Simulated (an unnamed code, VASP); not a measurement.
# Mg5SiSb2: VASP beside the unnamed code

INCAR

```
SYSTEM = Mg5SiSb2
PREC = Accurate
ENCUT = 600
EDIFF = 1E-7
ISMEAR = 0
SIGMA = 0.1
LREAL = .False.
LASPH = .True.
NELM = 60
ALGO = Normal
ISIF = 3
LWAVE = .False.
LCHARG = .False.
GGA = PE
IBRION = 2
NSW = 90
EDIFFG = -0.04
```

KPOINTS

```
regular mesh
0
Gamma
  4 4 2
  0 0 0
```

Contents of POSCAR:

```
Mg5SiSb2
1.0
    4.0759132100      0.0000000000      0.0000000000
    0.0000000000      4.0759132100      0.0000000000
    0.0000000000      0.0000000000      8.9365399300
Mg Si Sb
5 1 2
Direct
    0.0000000000      0.5000000000      0.2623090100
    0.5000000000      0.0000000000      0.7376909900
    0.5000000000      0.0000000000      0.2623090100
    0.0000000000      0.5000000000      0.7376909900
    0.5000000000      0.5000000000      0.0000000000
    0.0000000000      0.0000000000      0.5000000000
    0.0000000000      0.0000000000      0.0000000000
    0.5000000000      0.5000000000      0.5000000000
```

Input for the unnamed code:

```yaml
crystal:
  lattice:
    - [4.07591321, 0.0, 0.0]
    - [0.0, 4.07591321, 0.0]
    - [0.0, 0.0, 8.93653993]
  atoms:
    - { symbol: Mg, position: [0.0, 0.5, 0.26230901] }
    - { symbol: Mg, position: [0.5, 0.0, 0.73769099] }
    - { symbol: Mg, position: [0.5, 0.0, 0.26230901] }
    - { symbol: Mg, position: [0.0, 0.5, 0.73769099] }
    - { symbol: Mg, position: [0.5, 0.5, 0.0] }
    - { symbol: Si, position: [0.0, 0.0, 0.5] }
    - { symbol: Sb, position: [0.0, 0.0, 0.0] }
    - { symbol: Sb, position: [0.5, 0.5, 0.5] }
basis:
  ecutwfc: 420
kpoints:
  mp_grid: { grid: [4, 4, 2] }
hamiltonian:
  xc: pbe
scf:
  occupations: { method: gaussian, width: 0.1 }
  lower_state_search: "off"
output:
  forces: true
  stress: true
  eigenvalues: true
relax:
  adjacent_minimum: "off"
  f_tol: 0.04
  max_steps: 70
  cell: { stress_tol: 0.4 }
```

Change from the starting cell: species swapped into the Al5CuMo2 type (P4/mmm, No. 123).

Alike in both runs: task relaxation of cell and atoms; functional PBE; k mesh 4 × 4 × 2; occupations gaussian, width 0.1 eV; no spin polarisation.

|  | VASP | unnamed code |
| --- | --- | --- |
| version | VASP 6.6.1 | unnamed code |
| potentials or method | VASP PAW PBE potentials, release 64 (Mg, Si, Sb), cutoff 600 eV | scalar-relativistic, plane waves, PAW |
| valence electrons in the cell | 24 | 84 |

```tsv
	VASP	unnamed code	unnamed code less VASP
gap on the k mesh at the Fermi level, each at its own relaxed structure (eV)	none	none	-
relaxed volume (Å³/atom)	21.93	22.01	+0.078
relaxed cell length with the largest relative difference (Å)	8.999	9.043	+0.0437
```

A gap of «none» marks a metal or a gap that the smearing closes. VASP's potentials hold 24 valence electrons a cell and the unnamed code's 84, so a difference there can come from the potentials and not from the codes.

The k mesh is coarse, so the values compare programs but aren't converged. Spin-orbit coupling is off throughout. Noted on VASP's run: the volume moved by over 15 %.

Cost of the runs:

- unnamed code: 73 s of wall time on 1 thread of an Intel Xeon at 2.5 GHz (Skylake/Cascade Lake), started by `dft run input.yaml --threads 1 --pin off --max-ram 2560MiB --backend cpu --events-out ev --progress --plain --runs-dir out`.

Each time is that of a single run on a host shared with other jobs, which can slow it. The unnamed code's time covers its whole relaxation, of 5 steps. The unnamed code was a development build.
